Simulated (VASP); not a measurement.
# WSe2 in VASP: further runs

The runs below take WSe2 through single point, with PBE.

Everything below comes from runs of VASP 6.6.1. Logs are shortened: lines on timing, memory, paths and dates and some standing lists are left out, and cuts for length are marked.

### 1 The cell of the first run

The cell holds a slab with vacuum, 12 atoms: a = 3.320 Å, b = 3.320 Å, c = 38.633 Å, α = 90.00°, β = 90.00°, γ = 120.00°.

### 2 Single point, PBE

INCAR reads:

```
SYSTEM = WSe2
PREC = Accurate ; ENCUT = 500
EDIFF = 1E-6 ; ISMEAR = 0
SIGMA = 0.05 ; LREAL = .FALSE.
LASPH = .TRUE. ; NELM = 120
ALGO = Normal ; ISIF = 2
LWAVE = .FALSE. ; LCHARG = .FALSE.
GGA = PE ; NBANDS = 64
GGA_COMPAT = .FALSE.
```

KPOINTS reads:

```
Automatic mesh
0
G
  9 9 1
  0 0 0
```

POSCAR reads:

```
WSe2
1.0
    3.3204748274      0.0000000000      0.0000000000
   -1.6602374137      2.8756155532      0.0000000000
    0.0000000000      0.0000000000     38.6329385217
W Se
4 8
Direct
    0.6666666667      0.3333333333      0.9016861834
    0.6666666667      0.3333333333      0.2952336249
    0.3333333333      0.6666666667      0.7047663751
    0.3333333333      0.6666666667      0.0983138166
    0.3333333333      0.6666666667      0.9451315259
    0.3333333333      0.6666666667      0.3386744699
    0.6666666667      0.3333333333      0.7482128026
    0.6666666667      0.3333333333      0.1417590464
    0.3333333333      0.6666666667      0.8582409536
    0.3333333333      0.6666666667      0.2517871974
    0.6666666667      0.3333333333      0.6613255301
    0.6666666667      0.3333333333      0.0548684741
```

Potentials or basis: VASP PAW PBE potentials, release 64 (W_sv, Se).

On the command line:

```console
$ cat potpaw_PBE.64/W_sv/POTCAR potpaw_PBE.64/Se/POTCAR > POTCAR
$ mpirun -np 1 vasp_std > vasp.out
```

OUTCAR:

```text
SYSTEM = WSe2
   PREC = Accurate
   ENCUT = 500
   EDIFF = 1E-6
   ISMEAR = 0
   LREAL = .FALSE.
   LASPH = .TRUE.
   NELM = 120
   ISIF = 2
   GGA = PE

 ion  position               nearest neighbor table
   1  0.667  0.333  0.902-   9 2.55   9 2.55   9 2.55   5 2.55   5 2.55   5 2.55
   2  0.667  0.333  0.295-   6 2.55   6 2.55   6 2.55  10 2.55  10 2.55  10 2.55
   3  0.333  0.667  0.705-  11 2.55  11 2.55  11 2.55   7 2.55   7 2.55   7 2.55
   4  0.333  0.667  0.098-   8 2.55   8 2.55   8 2.55  12 2.55  12 2.55  12 2.55
   5  0.333  0.667  0.945-   1 2.55   1 2.55   1 2.55
   6  0.333  0.667  0.339-   2 2.55   2 2.55   2 2.55
   7  0.667  0.333  0.748-   3 2.55   3 2.55   3 2.55
   8  0.667  0.333  0.142-   4 2.55   4 2.55   4 2.55
   9  0.333  0.667  0.858-   1 2.55   1 2.55   1 2.55
  10  0.333  0.667  0.252-   2 2.55   2 2.55   2 2.55
  11  0.667  0.333  0.661-   3 2.55   3 2.55   3 2.55
  12  0.667  0.333  0.055-   4 2.55   4 2.55   4 2.55

  LATTYP: Found a hexagonal cell.
 ALAT       =     3.3204748274
 C/A-ratio  =    11.6347632582

  Lattice vectors:

 A1 = (   3.3204748274,   0.0000000000,   0.0000000000)
 A2 = (  -1.6602374137,   2.8756155532,   0.0000000000)
 A3 = (   0.0000000000,   0.0000000000,  38.6329385217)

Analysis of symmetry for initial positions (statically):
=====================================================================
 Subroutine PRICEL returns:
 Original cell was already a primitive cell.

 Routine SETGRP: Setting up the symmetry group for a
 hexagonal supercell.

 Subroutine GETGRP returns: Found 12 space group operations
 (whereof 12 operations were pure point group operations)
 out of a pool of 24 trial point group operations.

The static configuration has the point symmetry D_3d.

Analysis of symmetry for dynamics (positions and initial velocities):
=====================================================================
 Subroutine PRICEL returns:
 Original cell was already a primitive cell.

 Routine SETGRP: Setting up the symmetry group for a
 hexagonal supercell.

 Subroutine GETGRP returns: Found 12 space group operations
 (whereof 12 operations were pure point group operations)
 out of a pool of 24 trial point group operations.

The dynamic configuration has the point symmetry D_3d.

 Subroutine INISYM returns: Found 12 space group operations
 (whereof 12 operations are pure point group operations),
 and found     1 'primitive' translations

----------------------------------------------------------------------------------------

                                     Primitive cell

  volume of cell :     368.8831

  direct lattice vectors                    reciprocal lattice vectors
     3.320474827  0.000000000  0.000000000     0.301161747  0.173875816  0.000000000
    -1.660237414  2.875615553  0.000000000     0.000000000  0.347751631  0.000000000
     0.000000000  0.000000000 38.632938522     0.000000000  0.000000000  0.025884648

  length of vectors
     3.320474827  3.320474827 38.632938522     0.347751631  0.347751631  0.025884648

  position of ions in fractional coordinates (direct lattice)
     0.666666667  0.333333333  0.901686183
     0.666666667  0.333333333  0.295233625
     0.333333333  0.666666667  0.704766375
     0.333333333  0.666666667  0.098313817
     0.333333333  0.666666667  0.945131526
     0.333333333  0.666666667  0.338674470
     0.666666667  0.333333333  0.748212803
     0.666666667  0.333333333  0.141759046
     0.333333333  0.666666667  0.858240954
     0.333333333  0.666666667  0.251787197
     0.666666667  0.333333333  0.661325530
     0.666666667  0.333333333  0.054868474

  ion indices of the primitive-cell ions
   primitive index   ion index
                 1           1
                 2           2
                 3           3
                 4           4
                 5           5
                 6           6
                 7           7
                 8           8
                 9           9
                10          10
                11          11
                12          12

----------------------------------------------------------------------------------------

 KPOINTS: Automatic mesh

Automatic generation of k-mesh.
 Grid dimensions read from file:
 generate k-points for:    9    9    1

 Generating k-lattice:

  Cartesian coordinates                     Fractional coordinates (reciprocal lattice)
     0.033462416  0.019319535  0.000000000     0.111111111  0.000000000  0.000000000
     0.000000000  0.038639070  0.000000000     0.000000000  0.111111111  0.000000000
     0.000000000  0.000000000  0.025884648     0.000000000  0.000000000  1.000000000

  Length of vectors
     0.038639070  0.038639070  0.025884648

  Shift w.r.t. Gamma in fractional coordinates (k-lattice)
     0.000000000  0.000000000  0.000000000

 Subroutine IBZKPT returns following result:
 ===========================================

 Found     12 irreducible k-points:

 Following reciprocal coordinates:
            Coordinates               Weight
  0.000000  0.000000  0.000000      1.000000
  0.111111  0.000000  0.000000      6.000000
  0.222222 -0.000000  0.000000      6.000000
  0.333333  0.000000  0.000000      6.000000
  0.444444 -0.000000  0.000000      6.000000
  0.111111  0.111111  0.000000      6.000000
  0.222222  0.111111  0.000000     12.000000
  0.333333  0.111111  0.000000     12.000000
  0.444444  0.111111  0.000000      6.000000
  0.222222  0.222222  0.000000      6.000000
  0.333333  0.222222  0.000000     12.000000
  0.333333  0.333333  0.000000      2.000000
   k-points           NKPTS =     12   k-points in BZ     NKDIM =     12   number of bands    NBANDS=     64
   number of dos      NEDOS =    301   number of ions     NIONS =     12
   total plane-waves  NPLWV = 165888
   dimension x,y,z NGX =    24 NGY =   24 NGZ =  288
   dimension x,y,z NGXF=    48 NGYF=   48 NGZF=  576
   ions per type =               4   8
   NGX,Y,Z   is equivalent  to a cutoff of  12.02, 12.02, 12.39 a.u.
   NGXF,Y,Z  is equivalent  to a cutoff of  24.03, 24.03, 24.79 a.u.
 SYSTEM =  WSe2
   PREC   = accura    normal or accurate (medium, high low for compatibility)
   ISTART =      0    job   : 0-new  1-cont  2-samecut
   ICHARG =      2    charge: 1-file 2-atom 10-const
   ISPIN  =      1    spin polarized calculation?
   LNONCOLLINEAR =      F non collinear calculations
   LSORBIT =      F    spin-orbit coupling
   LASPH  =      T    aspherical Exc in radial PAW
   ENCUT  =  500.0 eV  36.75 Ry    6.06 a.u.   6.05  6.05 70.44*2*pi/ulx,y,z
   NELM   =    120;   NELMIN=  2; NELMDL= -5     # of ELM steps
   EDIFF  = 0.1E-05   stopping-criterion for ELM
   LREAL  =      F    real-space projection
   EDIFFG = 0.1E-04   stopping-criterion for IOM
   NSW    =      0    number of steps for IOM
   IBRION =     -1    ionic relax: 0-MD 1-quasi-New 2-CG
   NFREE  =      0    steps in history (QN), initial steepest desc. (CG)
   ISIF   =      2    stress and relaxation
   ISYM   =      2    0-nonsym 1-usesym 2-fastsym
   POTIM  = 0.5000    time-step for ionic-motion
   TEBEG  =    0.0;   TEEND  =   0.0 temperature during run
   PSTRESS=    0.0 pullay stress
   NELECT =     104.0000    total number of electrons
   NUPDOWN=      -1.0000    fix difference up-down
   EMIN   =  10.00;   EMAX   =-10.00  energy-range for DOS
   EFERMI =   0.00;   METHOD = LEGACY
   ISMEAR =     0;   SIGMA  =   0.05  broadening in eV -4-tet -1-fermi 0-gaus
   EFERMI_NEDOS =   21; number of points for ismear=-14 and -15
   IALGO  =     38    algorithm
   IMIX   =      4    mixing-type and parameters
     AMIX     =   0.40;   BMIX     =  1.00
     AMIX_MAG =   1.60;   BMIX_MAG =  1.00
  volume/ion in A,a.u.               =      30.74       207.45
  Fermi-wavevector in a.u.,A,eV,Ry     =   1.073469  2.028563 15.678492  1.152337
  Thomas-Fermi vector in A             =   2.209270
   LORBIT       =      0    0 simple, 1 ext, 2 COOP (PROOUT), +10 PAW based schemes
   GGA     = PE    functional components
   LHFCALC =     F    Hartree Fock is set to
   AEXX    =    0.0000 exact exchange contribution
   IVDW    =     0    specifies the selected vdW correction
   LEPSILON=     F    determine dielectric tensor
   LRPA    =     F    only Hartree local field effects (RPA)
 non-spin polarized calculation
 Gauss-broadening in eV      SIGMA  =   0.05
  energy-cutoff  :      500.00
  volume of cell :      368.88
 maximum number of plane-waves:      9450
   NGX = 13   NGY = 13   NGZ =141

 number of electron     103.9999983 magnetization

 Free energy of the ion-electron system (eV)
  ---------------------------------------------------
  ext. energy  EPLUGINS =         0.00000000
  ---------------------------------------------------
  free energy    TOTEN  =       -86.50750643 eV

  energy without entropy =      -86.50750643  energy(sigma->0) =      -86.50750643

 E-fermi :   2.5504     XC(G=0):  -7.6952

 val. band max:        2.2145431186   @ k =   0.3333   0.3333   0.0000
 cond. band min:       3.7438983608   @ k =   0.3333   0.3333   0.0000
 fundamental gap:      1.5293552422
 Fermi energy:         2.5504466955

 k-point     1 :       0.0000    0.0000    0.0000
  band No.  band energies     occupation
      1     -71.8847      2.00000
      2     -71.8847      2.00000
      3     -71.8844      2.00000
      4     -71.8844      2.00000
      5     -36.1039      2.00000
      6     -36.1039      2.00000
[... 56 lines left out ...]
     63       5.2652      0.00000
     64       5.2671      0.00000

 k-point     2 :       0.1111    0.0000    0.0000
  band No.  band energies     occupation
      1     -71.8836      2.00000
      2     -71.8836      2.00000
      3     -71.8833      2.00000
      4     -71.8833      2.00000
      5     -36.0993      2.00000
      6     -36.0992      2.00000
[... 726 lines left out ...]
     63       5.6364      0.00000
     64       5.6364      0.00000

------------------------ aborting loop because EDIFF is reached ----------------------------------------

  FORCE on cell =-STRESS in cart. coord.  units (eV):
  Direction    XX          YY          ZZ          XY          YZ          ZX
  --------------------------------------------------------------------------------------
  -------------------------------------------------------------------------------------
  Total        0.3879302      0.3879302      0.5358267      0.0000000      0.0000000      0.0000000
  in kB        1.6849051      1.6849051      2.3272668      0.0000000      0.0000000      0.0000000
  external PRESSURE =       1.8990257 kB  Pullay stress =       0.0000000 kB

 VOLUME and BASIS-vectors are now :
 -----------------------------------------------------------------------------
  energy-cutoff  :      500.00
  volume of cell :      368.88
      direct lattice vectors                 reciprocal lattice vectors
     3.320474827  0.000000000  0.000000000     0.301161747  0.173875816  0.000000000
    -1.660237414  2.875615553  0.000000000     0.000000000  0.347751631  0.000000000
     0.000000000  0.000000000 38.632938522     0.000000000  0.000000000  0.025884648

 POSITION                                       TOTAL-FORCE (eV/Angst)
 -----------------------------------------------------------------------------------
      1.66024      0.95854     34.83479        -0.000000      0.000000      0.000097
      1.66024      0.95854     11.40574         0.000000     -0.000000      0.000198
     -0.00000      1.91708     27.22720         0.000000      0.000000     -0.000198
     -0.00000      1.91708      3.79815         0.000000     -0.000000     -0.000097
     -0.00000      1.91708     36.51321         0.000000      0.000000      0.042945
     -0.00000      1.91708     13.08399        -0.000000      0.000000      0.043402
      1.66024      0.95854     28.90566        -0.000000      0.000000      0.042588
      1.66024      0.95854      5.47657         0.000000     -0.000000      0.042980
     -0.00000      1.91708     33.15637        -0.000000     -0.000000     -0.042980
     -0.00000      1.91708      9.72728         0.000000     -0.000000     -0.042588
      1.66024      0.95854     25.54895         0.000000     -0.000000     -0.043402
      1.66024      0.95854      2.11973        -0.000000     -0.000000     -0.042945
 -----------------------------------------------------------------------------------
    total drift:                               -0.000000      0.000000      0.000000

  FREE ENERGIE OF THE ION-ELECTRON SYSTEM (eV)
  ---------------------------------------------------
  free  energy   TOTEN  =       -86.5075064294 eV

  energy  without entropy=      -86.5075064294  energy(sigma->0) =      -86.50750643
```

Run time: 10 min. Hardware: 1 thread of Oxide Virtual Turin-like, shared host; peak memory 0.5 GiB.

What came out:

| Quantity | Value |
| --- | --- |
| Free energy | -86.5075 eV |
| Largest force | 0.043 eV/Å |
| Band gap on the k mesh | 1.53 eV |

Forces in eV/Å, atoms in the order of the input:
```
W    0.000  0.000  0.000
W    0.000  0.000  0.000
W    0.000  0.000  0.000
W    0.000  0.000  0.000
Se   0.000  0.000  0.043
Se   0.000  0.000  0.043
Se   0.000  0.000  0.043
Se   0.000  0.000  0.043
Se   0.000  0.000 -0.043
Se   0.000  0.000 -0.043
Se   0.000  0.000 -0.043
Se   0.000  0.000 -0.043
```

Caveat: there is no dipole correction, which matters where the two faces differ; spin-orbit coupling is left out, which moves the levels of the heavy elements.

[end of part 1 of 2]
